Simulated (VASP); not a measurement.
Input of a VASP 6.6.1 run:

Contents of INCAR:

```
SYSTEM = Fe
PREC     = Accurate       ! precision mode
ENCUT    = 540            ! plane-wave cutoff, eV
EDIFF    = 1E-6           ! SCF threshold, eV
ISMEAR   = 0              ! smearing method
SIGMA    = 0.1            ! smearing width, eV
LREAL    = .False.        ! projectors in reciprocal space
LASPH    = .True.         ! aspherical terms in the spheres
NELM     = 300            ! most SCF steps
ALGO     = All            ! electronic algorithm
ISIF     = 2              ! what is computed and relaxed
LWAVE    = .False.        ! write WAVECAR
LCHARG   = .False.        ! write CHGCAR
LNONCOLLINEAR= .True.         ! non-collinear magnetism
MAGMOM   = 0.637 -0.326 0.546 -0.606 -1.366 0.129 -1.285 -0.412 -1.338 -1.228 -0.209 -1.157 ! initial moments
LORBIT   = 11             ! projections on sites
LMAXMIX  = 4              ! l up to which the mixer works
NBANDS   = 46             ! bands
GGA_COMPAT= .False.      
ISEARCH  = 1            
KPAR     = 4
```

Contents of KPOINTS:

```
regular mesh
0
Gamma
  3 3 3
  0 0 0
```

Contents of POSCAR:

```
Fe
1.0
    3.7159170000      0.0000000000      0.0000000000
    0.0000000000      3.7159170000      0.0000000000
    0.0000000000      0.0000000000      3.7159170000
Fe
4
Direct
    0.0000000000      0.0000000000      0.0000000000
    0.0000000000      0.5000000000      0.5000000000
    0.5000000000      0.0000000000      0.5000000000
    0.5000000000      0.5000000000      0.0000000000
```

Potentials or basis: VASP PAW LDA potentials, release 64 (Fe).

Launch:

```console
$ cat potpaw_LDA.64/Fe/POTCAR > POTCAR
$ mpirun -np 4 vasp_ncl > vasp.out
```

Task: Estimate the net moment.

Result: 10.44 μB per cell.

Task: What does it give for the pressure?

Result: -24.2 GPa.

Task: Predict the band gap on the k mesh.

Result: Zero (bands 32 and 33 overlap by 1.22 eV).

Moments on the atoms (μB; x, y, z):
```
Fe  -0.71 -2.43 -0.55
Fe  -0.71 -2.43 -0.55
Fe  -0.71 -2.43 -0.55
Fe  -0.71 -2.43 -0.55
```

Caveat: the k points lie up to 0.56 Å⁻¹ apart, too coarse for converged energies and pressures of a metal.

Cost: the LDA single point behind this (4 atoms in its input) took 3.1 min of wall time on 4 MPI ranks of AMD EPYC 7R13 (Zen 3). The host was shared with other jobs, which can slow a run.
